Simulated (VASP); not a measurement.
# LuPd2O2: single point with PBE

Crystal: LuPd2O2.

```xyz
5
Lattice="-2.1366 2.1366 4.2213 2.1366 -2.1366 4.2213 2.1366 2.1366 -4.2213" Properties=species:S:1:pos:R:3 pbc="T T T"
Lu    0.0000    0.0000    4.2213
Pd    0.0000    0.0000    7.0760
Pd    0.0000    0.0000    1.3667
O     0.0000    2.1366    0.0000
O     2.1366    0.0000    0.0000
```

The cell was generated, and may not be a known phase.

* Program: VASP 6.6.1
* Task: single point
* Functional: PBE
* Potentials or basis: VASP PAW PBE potentials, release 64 (Lu, Pd_sv_GW, O)
* Cutoff: 700 eV
* k mesh: 12 × 12 × 12
* Occupations: gaussian, width 0.1 eV
* Spin: no spin polarisation
* Dipole correction: no
* Further INCAR settings: ALGO = Normal; EDIFF = 1e-06; NBANDS = 44

The pressure is 0.4 GPa, the largest force is 0.010 eV/Å and the band gap on the k mesh is zero (an odd number of electrons rules out a gap without spin polarisation).

Forces in eV/Å, atoms in the order of the input:
```
Lu   0.000  0.000  0.000
Pd   0.000  0.000  0.010
Pd   0.000  0.000 -0.010
O    0.000  0.000  0.000
O    0.000  0.000  0.000
```

Stress tensor (GPa, compression positive):
```
 0.62  0.00  0.00
 0.00  0.62  0.00
 0.00  0.00 -0.11
```

Levels at points of the mesh, in eV from the Fermi level:
```csv
k point,band 33,band 34,band 35,band 36,band 37,band 38,band 39,band 40,band 41,band 42
"(0.00, 0.00, 0.00)",-0.87,-0.79,-0.32,0.11,0.11,0.18,3.36,3.36,4.89,5.47
"(0.50, 0.00, 0.00)",-0.94,-0.63,-0.55,-0.47,-0.11,1.10,2.49,5.17,6.39,6.45
"(0.50, 0.50, 0.00)",-1.28,-1.13,-0.84,-0.19,0.25,2.38,3.22,3.63,5.19,6.73
"(0.50, 0.50, 0.50)",-1.04,-0.47,-0.47,-0.31,0.25,1.53,2.84,4.56,5.13,5.13
```

Wall time 30 min on 1 thread of Intel(R) Xeon(R) Platinum 8488C (Sapphire Rapids), with other jobs on the host, peak memory 1 GiB.

Caveat: spin-orbit coupling is left out, which moves the levels of the heavy elements.
